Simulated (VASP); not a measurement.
# GeC5N8 (Pm) in VASP: single point with PBE

Aim: the single point of GeC5N8 with PBE.

Everything below comes from runs of VASP 6.6.1. Logs are shortened: lines on timing, memory, paths and dates and some standing lists are left out, and cuts for length are marked.

## (1) The cell of the first run

Symmetry: Pm, No. 6, monoclinic system. The conventional cell has a = 6.560 Å, b = 2.515 Å, c = 6.682 Å, α = 90.00°, β = 117.56°, γ = 90.00°. Ge (site symmetry m) has 4 N at 1.72 to 1.78 Å within 2.3 Å. C (site symmetry m) has 4 N at 1.38 to 1.50 Å within 1.8 Å. Within 2.0 Å of C (site symmetry m) lie 4 N at 1.47 to 1.49 Å. Within 1.9 Å of C (site symmetry m) lie 4 N at 1.44 to 1.52 Å. Within 2.0 Å of C (site symmetry m) lie 4 N at 1.46 to 1.62 Å. Within 2.0 Å of C (site symmetry m) lie 4 N at 1.50 to 1.54 Å. Within 2.0 Å of N (site symmetry m) lie 2 C at 1.46 to 1.49 Å and 1 Ge at 1.77 Å. Within 1.9 Å of N (site symmetry m) lie 3 C at 1.43 to 1.51 Å.

## (2) Single point, PBE

Contents of INCAR:

```
PREC     = Accurate       # precision mode
ENCUT    = 520            # plane-wave cutoff, eV
EDIFF    = 1E-6           # SCF threshold, eV
ISMEAR   = -1             # smearing method
SIGMA    = 0.02           # smearing width, eV
LREAL    = F              # projectors in reciprocal space
LASPH    = T              # aspherical terms in the spheres
NELM     = 100            # most SCF steps
ALGO     = Normal         # electronic algorithm
ISIF     = 2              # what is computed and relaxed
LWAVE    = F              # write WAVECAR
LCHARG   = F              # write CHGCAR
GGA      = PE             # functional
NBANDS   = 50             # bands
```

Contents of KPOINTS:

```
Automatic mesh
0
Gamma
  4 10 4
```

Contents of POSCAR:

```
GeC5N8
1.0
    6.5587538442      0.0000000000      0.1067191107
    0.0000000000      2.5146928751      0.0000000000
   -3.1874316360      0.0000000000      5.8728463361
Ge C N
1 5 8
Direct
    0.6001440199      0.5000000000      0.8383749580
    0.8356533394      0.0000000000      0.2459685013
    0.7640927995      0.0000000000      0.5680239740
    0.2144672509      0.5000000000      0.4030068056
    0.1547035016      0.5000000000      0.7627517933
    0.4043976309      0.0000000000      0.1760617541
    0.3018199917      0.5000000000      0.6520063936
    0.6623762136      0.0000000000      0.3191358664
    0.6838708100      0.5000000000      0.6198920815
    0.7630336124      0.0000000000      1.0169921904
    0.0178161163      0.0000000000      0.7161142994
    0.9726866036      0.5000000000      0.3368208819
    0.2809648262      0.0000000000      0.3179012773
    0.3439732841      0.5000000000      0.0269492233
```

Potentials or basis: VASP PAW PBE potentials, release 64 (Ge_d, C, N).

The run is started by

```bash
cat potpaw_PBE.64/Ge_d/POTCAR potpaw_PBE.64/C/POTCAR potpaw_PBE.64/N/POTCAR > POTCAR
mpirun -np 1 vasp_std > vasp.out
```

OUTCAR:

```text
PREC = Accurate
   ENCUT = 520
   EDIFF = 1E-6
   ISMEAR = -1
   LREAL = F
   LASPH = T
   NELM = 100
   ISIF = 2
   GGA = PE

 ion  position               nearest neighbor table
   1  0.600  0.500  0.838-  10 1.72  10 1.72   7 1.77   9 1.78
   2  0.836  0.000  0.246-  10 1.38   8 1.43  12 1.50  12 1.50
   3  0.764  0.000  0.568-   9 1.47   9 1.47   8 1.48  11 1.49
   4  0.214  0.500  0.403-  12 1.44   7 1.49  13 1.52  13 1.52
   5  0.155  0.500  0.763-   7 1.46  11 1.49  11 1.49  14 1.62
   6  0.404  0.000  0.176-  13 1.50   8 1.51  14 1.54  14 1.54
   7  0.302  0.500  0.652-   5 1.46   4 1.49   1 1.77
   8  0.662  0.000  0.319-   2 1.43   3 1.48   6 1.51
   9  0.684  0.500  0.620-   3 1.47   3 1.47   1 1.78
  10  0.763  0.000  0.017-   2 1.38   1 1.72   1 1.72
  11  0.018  0.000  0.716-   3 1.49   5 1.49   5 1.49
  12  0.973  0.500  0.337-   4 1.44   2 1.50   2 1.50
  13  0.281  0.000  0.318-   6 1.50   4 1.52   4 1.52
  14  0.344  0.500  0.027-   6 1.54   6 1.54   5 1.62

  LATTYP: Found a simple monoclinic cell.
 ALAT       =     6.5596220133
 B/A-ratio  =     0.3833594177
 C/A-ratio  =     1.0186667565
 COS(beta)  =    -0.4626507061

  Lattice vectors:

 A1 = (   6.5587538442,   0.0000000000,   0.1067191107)
 A2 = (   0.0000000000,   2.5146928751,   0.0000000000)
 A3 = (  -3.1874316360,   0.0000000000,   5.8728463361)

Analysis of symmetry for initial positions (statically):
=====================================================================
 Subroutine PRICEL returns:
 Original cell was already a primitive cell.

 Routine SETGRP: Setting up the symmetry group for a
 simple monoclinic supercell.

 Subroutine GETGRP returns: Found  2 space group operations
 (whereof  2 operations were pure point group operations)
 out of a pool of  4 trial point group operations.

The static configuration has the point symmetry C_1h.

Analysis of symmetry for dynamics (positions and initial velocities):
=====================================================================
 Subroutine PRICEL returns:
 Original cell was already a primitive cell.

 Routine SETGRP: Setting up the symmetry group for a
 simple monoclinic supercell.

 Subroutine GETGRP returns: Found  2 space group operations
 (whereof  2 operations were pure point group operations)
 out of a pool of  4 trial point group operations.

The dynamic configuration has the point symmetry C_1h.

 Subroutine INISYM returns: Found  2 space group operations
 (whereof  2 operations are pure point group operations),
 and found     1 'primitive' translations

----------------------------------------------------------------------------------------

                                     Primitive cell

  volume of cell :      97.7177

  direct lattice vectors                    reciprocal lattice vectors
     6.558753844  0.000000000  0.106719111     0.151133319  0.000000000  0.082026175
     0.000000000  2.514692875  0.000000000     0.000000000  0.397662876  0.000000000
    -3.187431636  0.000000000  5.872846336    -0.002746337  0.000000000  0.168784637

  length of vectors
     6.559622013  2.514692875  6.682068880     0.171958058  0.397662876  0.168806979

  position of ions in fractional coordinates (direct lattice)
     0.600144020  0.500000000  0.838374958
     0.835653339  0.000000000  0.245968501
     0.764092799  0.000000000  0.568023974
     0.214467251  0.500000000  0.403006806
     0.154703502  0.500000000  0.762751793
     0.404397631  0.000000000  0.176061754
     0.301819992  0.500000000  0.652006394
     0.662376214  0.000000000  0.319135866
     0.683870810  0.500000000  0.619892081
     0.763033612  0.000000000  0.016992190
     0.017816116  0.000000000  0.716114299
     0.972686604  0.500000000  0.336820882
     0.280964826  0.000000000  0.317901277
     0.343973284  0.500000000  0.026949223

  ion indices of the primitive-cell ions
   primitive index   ion index
                 1           1
                 2           2
                 3           3
                 4           4
                 5           5
                 6           6
                 7           7
                 8           8
                 9           9
                10          10
                11          11
                12          12
                13          13
                14          14

----------------------------------------------------------------------------------------

 KPOINTS: Automatic mesh

Automatic generation of k-mesh.
 Grid dimensions read from file:
 generate k-points for:    4   10    4

 Generating k-lattice:

  Cartesian coordinates                     Fractional coordinates (reciprocal lattice)
     0.037783330  0.000000000  0.020506544     0.250000000  0.000000000  0.000000000
     0.000000000  0.039766288  0.000000000     0.000000000  0.100000000  0.000000000
    -0.000686584  0.000000000  0.042196159     0.000000000  0.000000000  0.250000000

  Length of vectors
     0.042989514  0.039766288  0.042201745

  Shift w.r.t. Gamma in fractional coordinates (k-lattice)
     0.000000000  0.000000000  0.000000000

 Subroutine IBZKPT returns following result:
 ===========================================

 Found     60 irreducible k-points:

 Following reciprocal coordinates:
            Coordinates               Weight
  0.000000  0.000000  0.000000      1.000000
  0.250000  0.000000 -0.000000      2.000000
  0.500000  0.000000 -0.000000      1.000000
  0.000000  0.100000  0.000000      2.000000
  0.250000  0.100000 -0.000000      4.000000
  0.500000  0.100000 -0.000000      2.000000
[... 16 lines left out ...]
  0.000000  0.100000  0.250000      4.000000
  0.250000  0.100000  0.250000      4.000000
 [... further k-points ...]
   k-points           NKPTS =     60   k-points in BZ     NKDIM =     60   number of bands    NBANDS=     50
   number of dos      NEDOS =    301   number of ions     NIONS =     14
   total plane-waves  NPLWV =  50000
   dimension x,y,z NGX =    50 NGY =   20 NGZ =   50
   dimension x,y,z NGXF=   100 NGYF=   40 NGZF=  100
   ions per type =               1   5   8
   NGX,Y,Z   is equivalent  to a cutoff of  12.67, 13.22, 12.44 a.u.
   NGXF,Y,Z  is equivalent  to a cutoff of  25.34, 26.44, 24.88 a.u.
 SYSTEM =  unknown system
   PREC   = accura    normal or accurate (medium, high low for compatibility)
   ISTART =      0    job   : 0-new  1-cont  2-samecut
   ICHARG =      2    charge: 1-file 2-atom 10-const
   ISPIN  =      1    spin polarized calculation?
   LNONCOLLINEAR =      F non collinear calculations
   LSORBIT =      F    spin-orbit coupling
   LASPH  =      T    aspherical Exc in radial PAW
   ENCUT  =  520.0 eV  38.22 Ry    6.18 a.u.  12.20  4.68 12.42*2*pi/ulx,y,z
   NELM   =    100;   NELMIN=  2; NELMDL= -5     # of ELM steps
   EDIFF  = 0.1E-05   stopping-criterion for ELM
   LREAL  =      F    real-space projection
   EDIFFG = 0.1E-04   stopping-criterion for IOM
   NSW    =      0    number of steps for IOM
   IBRION =     -1    ionic relax: 0-MD 1-quasi-New 2-CG
   NFREE  =      0    steps in history (QN), initial steepest desc. (CG)
   ISIF   =      2    stress and relaxation
   ISYM   =      2    0-nonsym 1-usesym 2-fastsym
   POTIM  = 0.5000    time-step for ionic-motion
   TEBEG  =    0.0;   TEEND  =   0.0 temperature during run
   PSTRESS=    0.0 pullay stress
   NELECT =      74.0000    total number of electrons
   NUPDOWN=      -1.0000    fix difference up-down
   EMIN   =  10.00;   EMAX   =-10.00  energy-range for DOS
   EFERMI =   0.00;   METHOD = LEGACY
   ISMEAR =    -1;   SIGMA  =   0.02  broadening in eV -4-tet -1-fermi 0-gaus
   EFERMI_NEDOS =   21; number of points for ismear=-14 and -15
   IALGO  =     38    algorithm
   IMIX   =      4    mixing-type and parameters
     AMIX     =   0.40;   BMIX     =  1.00
     AMIX_MAG =   1.60;   BMIX_MAG =  1.00
  volume/ion in A,a.u.               =       6.98        47.10
  Fermi-wavevector in a.u.,A,eV,Ry     =   1.492202  2.819853 30.295641  2.226667
  Thomas-Fermi vector in A             =   2.604760
   LORBIT       =      0    0 simple, 1 ext, 2 COOP (PROOUT), +10 PAW based schemes
   GGA     = PE    functional components
   LHFCALC =     F    Hartree Fock is set to
   AEXX    =    0.0000 exact exchange contribution
   IVDW    =     0    specifies the selected vdW correction
   LEPSILON=     F    determine dielectric tensor
   LRPA    =     F    only Hartree local field effects (RPA)
 non-spin polarized calculation
  energy-cutoff  :      520.00
  volume of cell :       97.72
 maximum number of plane-waves:      2656
 NGX is ok and might be reduce to    50
   NGX = 25   NGY =  9   NGZ = 25

 number of electron      74.0000003 magnetization

 Free energy of the ion-electron system (eV)
  ---------------------------------------------------
  ext. energy  EPLUGINS =         0.00000000
  ---------------------------------------------------
  free energy    TOTEN  =      -107.30653025 eV

  energy without entropy =     -107.30653025  energy(sigma->0) =     -107.30653025

 E-fermi :   8.9277     XC(G=0): -12.4361

 val. band max:        8.4751450993   @ k =   0.0000   0.0000   0.0000
 cond. band min:      11.0355500959   @ k =   0.0000   0.5000   0.0000
 fundamental gap:      2.5604049966
 Fermi energy:         8.9276519954

 k-point     1 :       0.0000    0.0000    0.0000
  band No.  band energies     occupation
      1     -17.1782      2.00000
      2     -16.7651      2.00000
      3     -16.6906      2.00000
      4     -16.6036      2.00000
      5     -16.5843      2.00000
      6     -15.1680      2.00000
[... 41 lines left out ...]
     48      15.2575      0.00000
     49      15.5740      0.00000
[... 1194 lines left out ...]
     48      15.9186      0.00000
     49      16.4444      0.00000

 [... further k-points ...]

 [bands above 49 left out]

------------------------ aborting loop because EDIFF is reached ----------------------------------------

  FORCE on cell =-STRESS in cart. coord.  units (eV):
  Direction    XX          YY          ZZ          XY          YZ          ZX
  --------------------------------------------------------------------------------------
  -------------------------------------------------------------------------------------
  Total        3.7591395      3.6180246      3.9834250      0.0000000      0.0000000      0.1492265
  in kB       61.6347520     59.3210357     65.3121319      0.0000000      0.0000000      2.4467131
  external PRESSURE =      62.0893065 kB  Pullay stress =       0.0000000 kB

 VOLUME and BASIS-vectors are now :
 -----------------------------------------------------------------------------
  energy-cutoff  :      520.00
  volume of cell :       97.72
      direct lattice vectors                 reciprocal lattice vectors
     6.558753844  0.000000000  0.106719111     0.151133319  0.000000000  0.082026175
     0.000000000  2.514692875  0.000000000     0.000000000  0.397662876  0.000000000
    -3.187431636  0.000000000  5.872846336    -0.002746337  0.000000000  0.168784637

 POSITION                                       TOTAL-FORCE (eV/Angst)
 -----------------------------------------------------------------------------------
      1.26393      1.25735      4.98769        -0.166201      0.000000     -0.036444
      4.69684      0.00000      1.53372         0.029238      0.000000      0.128285
      3.20096      0.00000      3.41746        -0.001374      0.000000      0.087597
      0.12208      1.25735      2.38968         0.158396      0.000000      0.016249
     -1.41656      1.25735      4.49603        -0.051439      0.000000      0.098038
      2.09116      0.00000      1.07714        -0.024673      0.000000      0.013487
     -0.09866      1.25735      3.86134        -0.183388      0.000000     -0.221483
      3.32714      0.00000      1.94492        -0.134324      0.000000     -0.053815
      2.50948      1.25735      3.71351         0.127075      0.000000     -0.189273
      4.95039      0.00000      0.18122         0.274748      0.000000      0.251625
     -2.16571      0.00000      4.20753        -0.022451      0.000000     -0.000535
      5.30602      1.25735      2.08190        -0.026088      0.000000     -0.000036
      0.82949      0.00000      1.89697         0.043828      0.000000     -0.041999
      2.17014      1.25735      0.19498        -0.023347      0.000000     -0.051695
 -----------------------------------------------------------------------------------
    total drift:                               -0.000586     -0.000000     -0.001227

  FREE ENERGIE OF THE ION-ELECTRON SYSTEM (eV)
  ---------------------------------------------------
  free  energy   TOTEN  =      -107.3065302492 eV

  energy  without entropy=     -107.3065302492  energy(sigma->0) =     -107.30653025
```

It took 2.5 min on 1 thread of Intel Xeon Platinum 8559C (Emerald Rapids), shared host; peak memory 0.36 GiB.

Results:

| Quantity | Value |
| --- | --- |
| Free energy | -107.3065 eV |
| Pressure | 6.2 GPa |
| Largest force | 0.373 eV/Å |
| Band gap on the k mesh | 2.56 eV, indirect (least direct gap 2.75 eV) |

Forces on the atoms (eV/Å):
```
Ge  -0.166  0.000 -0.036
C    0.029  0.000  0.128
C   -0.001  0.000  0.088
C    0.158  0.000  0.016
C   -0.051  0.000  0.098
C   -0.025  0.000  0.013
N   -0.183  0.000 -0.221
N   -0.134  0.000 -0.054
N    0.127  0.000 -0.189
N    0.275  0.000  0.252
N   -0.022  0.000 -0.001
N   -0.026  0.000  0.000
N    0.044  0.000 -0.042
N   -0.023  0.000 -0.052
```

Stress tensor (GPa, compression positive):
```
6.16 0.00 0.24
0.00 5.93 0.00
0.24 0.00 6.53
```

A k mesh can miss the band edges.
